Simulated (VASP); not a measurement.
TePb: single point with PBE

The system is TePb.

```
Pb Te
1.0
     0.00000    3.28492    3.28492
     3.28492    0.00000    3.28492
     3.28492    3.28492    0.00000
Pb Te
1 1
Direct
  0.00000 0.00000 0.00000
  0.50000 0.50000 0.50000
```

```
Program                : VASP 6.6.1
Task                   : single point
Functional             : PBE
Potentials or basis    : VASP PAW PBE potentials, release 64 (Pb_d, Te)
Cutoff                 : 500 eV
k mesh                 : 8 × 8 × 8
Occupations            : gaussian, width 0.02 eV
Spin                   : no spin polarisation
Dipole correction      : no
Further INCAR settings : ALGO = Normal; EDIFF = 1e-06; NBANDS = 17
```

| Property | Result |
| --- | --- |
| Pressure | -0.1 GPa |
| Band gap on the k mesh | 0.83 eV |

Levels at points of the mesh, in eV from the valence-band top:
| k point | band 7 | band 8 | band 9 | band 10 | band 11 | band 12 | band 13 | band 14 |
| --- | --- | --- | --- | --- | --- | --- | --- | --- |
| (0.00, 0.00, 0.00) | -5.71 | -1.15 | -1.15 | -1.15 | 4.03 | 4.03 | 4.03 | 5.92 |
| (0.50, 0.00, 0.00) | -8.33 | -0.73 | -0.73 | 0.00 | 0.83 | 1.40 | 1.40 | 8.34 |
| (0.50, 0.50, 0.00) | -7.21 | -4.11 | -2.51 | -2.51 | 3.51 | 5.30 | 5.30 | 6.43 |

Run time: 25 s on 1 thread of Intel Xeon 8259CL, on a shared host, peak memory 0.21 GiB.

Caveat: spin-orbit coupling is left out, which moves the levels of the heavy elements. A k mesh can miss the band edges.
